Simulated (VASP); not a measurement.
# Ni (P6/mmm) in VASP: a series of runs

Runs on Ni. Level: r2SCAN. Tasks: single point.

All numbers are computed with VASP 6.6.1; they aren't measurements. Logs are shortened: lines on timing, memory, paths and dates and some standing lists are left out, and cuts for length are marked.

## 1. The cell of the first run

It takes space group P6/mmm (No. 191, hexagonal). The conventional cell has a = 3.939 Å, b = 3.939 Å, c = 2.367 Å, α = 90.00°, β = 90.00°, γ = 120.00°. Ni (site symmetry 6/mmm) has 14 Ni at 2.37 to 2.56 Å within 3.1 Å. Within 3.0 Å of Ni (site symmetry -6m2) lie 11 Ni at 2.27 to 2.56 Å.

This isn't the form of Ni at room conditions, which is fcc.

## 2. Single point, r2SCAN (10.60 Å³/atom)

POSCAR

```
Ni
1.0
    3.9392869098      0.0000000000      0.0000000000
   -1.9696434549      3.4115225367      0.0000000000
    0.0000000000      0.0000000000      2.3668448275
Ni
3
Direct
    1.0000000000      0.0000000000      0.0000000000
    0.3333333333      0.6666666667      0.5000000000
    0.6666666667      0.3333333333      0.5000000000
```

INCAR.step1

```
PREC = Accurate
ENCUT = 520
ISMEAR = -1
SIGMA = 0.1
LREAL = F
LASPH = T
NELM = 60
NBANDS = 22
GGA = PE
ALGO = Normal
EDIFF = 1E-4
LWAVE = T
LCHARG = F
```

INCAR.step2

```
PREC = Accurate
ENCUT = 520
EDIFF = 1E-6
ISMEAR = -1
SIGMA = 0.1
LREAL = F
LASPH = T
NELM = 60
ALGO = Normal
ISIF = 2
LWAVE = F
LCHARG = F
METAGGA = R2SCAN
LMIXTAU = T
NBANDS = 22
ISTART = 1
```

KPOINTS

```
Automatic mesh
0
Gamma
  10 10 15
```

Potentials or basis: VASP PAW PBE potentials, release 64 (Ni).

On the command line:

```sh
cat potpaw_PBE.64/Ni/POTCAR > POTCAR
cp INCAR.step1 INCAR
mpirun -np 1 vasp_std > vasp.out
cp INCAR.step2 INCAR
mpirun -np 1 vasp_std > vasp.out
```

OUTCAR:

```text
PREC = Accurate
   ENCUT = 520
   EDIFF = 1E-6
   ISMEAR = -1
   LREAL = F
   LASPH = T
   NELM = 60
   ISIF = 2
   METAGGA = R2SCAN
   ISTART = 1

 ion  position               nearest neighbor table
   1  0.000  0.000  0.000-   2 2.56   3 2.56   2 2.56   3 2.56   3 2.56   3 2.56   2 2.56   2 2.56
                             3 2.56   3 2.56   2 2.56   2 2.56
   2  0.333  0.667  0.500-   3 2.27   3 2.27   3 2.27   1 2.56   1 2.56   1 2.56   1 2.56   1 2.56
                             1 2.56
   3  0.667  0.333  0.500-   2 2.27   2 2.27   2 2.27   1 2.56   1 2.56   1 2.56   1 2.56   1 2.56
                             1 2.56

  LATTYP: Found a hexagonal cell.
 ALAT       =     3.9392869098
 C/A-ratio  =     0.6008307802

  Lattice vectors:

 A1 = (   3.9392869098,   0.0000000000,   0.0000000000)
 A2 = (  -1.9696434549,   3.4115225367,   0.0000000000)
 A3 = (   0.0000000000,   0.0000000000,   2.3668448275)

Analysis of symmetry for initial positions (statically):
=====================================================================
 Subroutine PRICEL returns:
 Original cell was already a primitive cell.

 Routine SETGRP: Setting up the symmetry group for a
 hexagonal supercell.

 Subroutine GETGRP returns: Found 24 space group operations
 (whereof 24 operations were pure point group operations)
 out of a pool of 24 trial point group operations.

The static configuration has the point symmetry D_6h.

Analysis of symmetry for dynamics (positions and initial velocities):
=====================================================================
 Subroutine PRICEL returns:
 Original cell was already a primitive cell.

 Routine SETGRP: Setting up the symmetry group for a
 hexagonal supercell.

 Subroutine GETGRP returns: Found 24 space group operations
 (whereof 24 operations were pure point group operations)
 out of a pool of 24 trial point group operations.

The dynamic configuration has the point symmetry D_6h.

 Subroutine INISYM returns: Found 24 space group operations
 (whereof 24 operations are pure point group operations),
 and found     1 'primitive' translations

----------------------------------------------------------------------------------------

                                     Primitive cell

  volume of cell :      31.8079

  direct lattice vectors                    reciprocal lattice vectors
     3.939286910  0.000000000  0.000000000     0.253853051  0.146562127  0.000000000
    -1.969643455  3.411522537  0.000000000     0.000000000  0.293124254  0.000000000
     0.000000000  0.000000000  2.366844828     0.000000000  0.000000000  0.422503406

  length of vectors
     3.939286910  3.939286910  2.366844828     0.293124254  0.293124254  0.422503406

  position of ions in fractional coordinates (direct lattice)
     0.000000000  0.000000000  0.000000000
     0.333333333  0.666666667  0.500000000
     0.666666667  0.333333333  0.500000000

  ion indices of the primitive-cell ions
   primitive index   ion index
                 1           1
                 2           2
                 3           3

----------------------------------------------------------------------------------------

 KPOINTS: Automatic mesh

Automatic generation of k-mesh.
 Grid dimensions read from file:
 generate k-points for:   10   10   15

 Generating k-lattice:

  Cartesian coordinates                     Fractional coordinates (reciprocal lattice)
     0.025385305  0.014656213  0.000000000     0.100000000  0.000000000  0.000000000
     0.000000000  0.029312425  0.000000000     0.000000000  0.100000000  0.000000000
     0.000000000  0.000000000  0.028166894     0.000000000  0.000000000  0.066666667

  Length of vectors
     0.029312425  0.029312425  0.028166894

  Shift w.r.t. Gamma in fractional coordinates (k-lattice)
     0.000000000  0.000000000  0.000000000

 Subroutine IBZKPT returns following result:
 ===========================================

 Found    112 irreducible k-points:

 Following reciprocal coordinates:
            Coordinates               Weight
  0.000000  0.000000  0.000000      1.000000
  0.100000 -0.000000  0.000000      6.000000
  0.200000 -0.000000  0.000000      6.000000
  0.300000  0.000000  0.000000      6.000000
  0.400000  0.000000  0.000000      6.000000
  0.500000 -0.000000  0.000000      3.000000
[... 16 lines left out ...]
  0.300000  0.100000  0.066667     24.000000
  0.400000  0.100000  0.066667     24.000000
 [... further k-points ...]
   k-points           NKPTS =    112   k-points in BZ     NKDIM =    112   number of bands    NBANDS=     22
   number of dos      NEDOS =    301   number of ions     NIONS =      3
   total plane-waves  NPLWV =  16200
   dimension x,y,z NGX =    30 NGY =   30 NGZ =   18
   dimension x,y,z NGXF=    60 NGYF=   60 NGZF=   36
   ions per type =               3
   NGX,Y,Z   is equivalent  to a cutoff of  12.66, 12.66, 12.64 a.u.
   NGXF,Y,Z  is equivalent  to a cutoff of  25.32, 25.32, 25.29 a.u.
 SYSTEM =  unknown system
   PREC   = accura    normal or accurate (medium, high low for compatibility)
   ISTART =      1    job   : 0-new  1-cont  2-samecut
   ICHARG =      0    charge: 1-file 2-atom 10-const
   ISPIN  =      1    spin polarized calculation?
   LNONCOLLINEAR =      F non collinear calculations
   LSORBIT =      F    spin-orbit coupling
   LASPH  =      T    aspherical Exc in radial PAW
   ENCUT  =  520.0 eV  38.22 Ry    6.18 a.u.   7.32  7.32  4.40*2*pi/ulx,y,z
   NELM   =     60;   NELMIN=  2; NELMDL=  0     # of ELM steps
   EDIFF  = 0.1E-05   stopping-criterion for ELM
   LREAL  =      F    real-space projection
   EDIFFG = 0.1E-04   stopping-criterion for IOM
   NSW    =      0    number of steps for IOM
   IBRION =     -1    ionic relax: 0-MD 1-quasi-New 2-CG
   NFREE  =      0    steps in history (QN), initial steepest desc. (CG)
   ISIF   =      2    stress and relaxation
   ISYM   =      2    0-nonsym 1-usesym 2-fastsym
   POTIM  = 0.5000    time-step for ionic-motion
   TEBEG  =    0.0;   TEEND  =   0.0 temperature during run
   PSTRESS=    0.0 pullay stress
   NELECT =      30.0000    total number of electrons
   NUPDOWN=      -1.0000    fix difference up-down
   EMIN   =  10.00;   EMAX   =-10.00  energy-range for DOS
   EFERMI =   0.00;   METHOD = LEGACY
   ISMEAR =    -1;   SIGMA  =   0.10  broadening in eV -4-tet -1-fermi 0-gaus
   EFERMI_NEDOS =   21; number of points for ismear=-14 and -15
   IALGO  =     38    algorithm
   IMIX   =      4    mixing-type and parameters
     AMIX     =   0.40;   BMIX     =  1.00
     AMIX_MAG =   1.60;   BMIX_MAG =  1.00
  volume/ion in A,a.u.               =      10.60        71.55
  Fermi-wavevector in a.u.,A,eV,Ry     =   1.605474  3.033907 35.069668  2.577548
  Thomas-Fermi vector in A             =   2.701815
   LORBIT       =      0    0 simple, 1 ext, 2 COOP (PROOUT), +10 PAW based schemes
   METAGGA = R2SCAN    functional components
   LHFCALC =     F    Hartree Fock is set to
   AEXX    =    0.0000 exact exchange contribution
   IVDW    =     0    specifies the selected vdW correction
   LEPSILON=     F    determine dielectric tensor
   LRPA    =     F    only Hartree local field effects (RPA)
 non-spin polarized calculation
  energy-cutoff  :      520.00
  volume of cell :       31.81
 maximum number of plane-waves:       887
 NGX is ok and might be reduce to    30
   NGX = 15   NGY = 15   NGZ =  9

 number of electron      30.0000002 magnetization

 Free energy of the ion-electron system (eV)
  ---------------------------------------------------
  ext. energy  EPLUGINS =         0.00000000
  ---------------------------------------------------
  free energy    TOTEN  =       -35.28167542 eV

  energy without entropy =      -35.04699861  energy(sigma->0) =      -35.16433702

 E-fermi :   9.3709     XC(G=0): -14.5132

 val. band max:        9.3697120057   @ k =   0.4000   0.1000   0.0667
 cond. band min:       9.3722226615   @ k =   0.4000   0.0000   0.2667
 fundamental gap:      0.0025106558
 Fermi energy:         9.3709043982

 k-point     1 :       0.0000    0.0000    0.0000
  band No.  band energies     occupation
      1       0.0183      2.00000
      2       5.2884      2.00000
      3       6.4448      2.00000
      4       6.4448      2.00000
      5       6.4755      2.00000
      6       6.4755      2.00000
[... 14 lines left out ...]
     21      18.6949      0.00000
     22      18.8364      0.00000

 k-point     2 :       0.1000   -0.0000    0.0000
  band No.  band energies     occupation
      1       0.1630      2.00000
      2       5.2922      2.00000
      3       6.0919      2.00000
      4       6.2751      2.00000
      5       6.4493      2.00000
      6       6.7808      2.00000
[... 14 lines left out ...]
     21      19.3859      0.00000
     22      19.9267      0.00000

 k-point     3 :       0.2000   -0.0000    0.0000
  band No.  band energies     occupation
      1       0.5905      2.00000
      2       5.2150      2.00000
      3       5.7176      2.00000
      4       6.1681      2.00000
      5       6.2133      2.00000
      6       6.8651      2.00000
[... 14 lines left out ...]
     21      20.7058      0.00000
     22      22.4637      0.00000

 k-point     4 :       0.3000    0.0000    0.0000
  band No.  band energies     occupation
      1       1.2788      2.00000
      2       4.9169      2.00000
      3       5.2629      2.00000
      4       6.0454      2.00000
      5       6.2508      2.00000
      6       6.7794      2.00000
[... 14 lines left out ...]
     21      22.4719      0.00000
     22      25.3382      0.00000

 k-point     5 :       0.4000    0.0000    0.0000
  band No.  band energies     occupation
      1       2.1845      2.00000
      2       4.2614      2.00000
      3       4.8083      2.00000
      4       6.1896      2.00000
      5       6.3439      2.00000
      6       6.6154      2.00000
[... 417 lines left out ...]
 k-point    22 :       0.2000    0.1000    0.0667
  band No.  band energies     occupation
      1       1.1331      2.00000
      2       5.1264      2.00000
      3       5.4891      2.00000
      4       5.9793      2.00000
      5       6.4632      2.00000
      6       6.8572      2.00000
[... 14 lines left out ...]
     21      23.0308      0.00000
     22      24.1073      0.00000

 k-point    23 :       0.3000    0.1000    0.0667
  band No.  band energies     occupation
      1       1.9222      2.00000
      2       4.7103      2.00000
      3       5.0161      2.00000
      4       6.1292      2.00000
      5       6.4106      2.00000
      6       6.7775      2.00000
[... 14 lines left out ...]
     21      25.0149      0.00000
     22      27.0054      0.00000

 k-point    24 :       0.4000    0.1000    0.0667
  band No.  band energies     occupation
      1       2.8806      2.00000
      2       3.8964      2.00000
      3       4.7599      2.00000
      4       6.3490      2.00000
      5       6.4356      2.00000
      6       6.5870      2.00000
[... 14 lines left out ...]
     21      26.0894      0.00000
     22      27.2234      0.00000

 [... further k-points ...]
[... 5 lines left out ...]
  --------------------------------------------------------------------------------------
  -------------------------------------------------------------------------------------
  Total        0.1384885      0.1384885      0.0987502      0.0000000      0.0000000      0.0000000
  in kB        6.9757132      6.9757132      4.9740838      0.0000000      0.0000000      0.0000000
  external PRESSURE =       6.3085034 kB  Pullay stress =       0.0000000 kB

 VOLUME and BASIS-vectors are now :
 -----------------------------------------------------------------------------
  energy-cutoff  :      520.00
  volume of cell :       31.81
      direct lattice vectors                 reciprocal lattice vectors
     3.939286910  0.000000000  0.000000000     0.253853051  0.146562127  0.000000000
    -1.969643455  3.411522537  0.000000000     0.000000000  0.293124254  0.000000000
     0.000000000  0.000000000  2.366844828     0.000000000  0.000000000  0.422503406

 POSITION                                       TOTAL-FORCE (eV/Angst)
 -----------------------------------------------------------------------------------
      0.00000      0.00000      0.00000         0.000000      0.000000      0.000000
     -0.00000      2.27435      1.18342         0.000000      0.000000      0.000000
      1.96964      1.13717      1.18342        -0.000000     -0.000000     -0.000000
 -----------------------------------------------------------------------------------
    total drift:                               -0.000000      0.000000      0.000000

  FREE ENERGIE OF THE ION-ELECTRON SYSTEM (eV)
  ---------------------------------------------------
  free  energy   TOTEN  =       -35.2816754247 eV

  energy  without entropy=      -35.0469986148  energy(sigma->0) =      -35.16433702
```

Run time: 4.1 min. Hardware: 1 thread of Intel Xeon Platinum 8259CL at 2.50GHz (Skylake/Cascade Lake), shared host; peak memory 0.19 GiB.

What came out:

```yaml
Free_energy: -35.2817 eV
Pressure: 0.6 GPa
Band_gap_on_the_k_mesh: zero (bands 15 and 16 overlap by 0.72 eV)
```

Stress tensor (GPa, compression positive):
```
0.70 0.00 0.00
0.00 0.70 0.00
0.00 0.00 0.50
```

Levels at points of the mesh, in eV from the Fermi level:
| k point | band 13 | band 14 | band 15 | band 16 | band 17 | band 18 | band 19 | band 20 |
| --- | --- | --- | --- | --- | --- | --- | --- | --- |
| (0.00, 0.00, 0.00) | -1.05 | -1.05 | 0.04 | 0.04 | 6.67 | 6.67 | 6.69 | 6.69 |
| (0.50, 0.00, 0.00) | -0.30 | -0.28 | -0.22 | -0.12 | 0.12 | 0.16 | 7.05 | 16.56 |

Caveat: the PAW data sets were made with another functional, which shifts forces and pressure a little; the run has no spin polarisation. Spin polarisation is off, so any magnetic state and its effect on volume and gap are missing.

(Continued in part 2 of 2.)
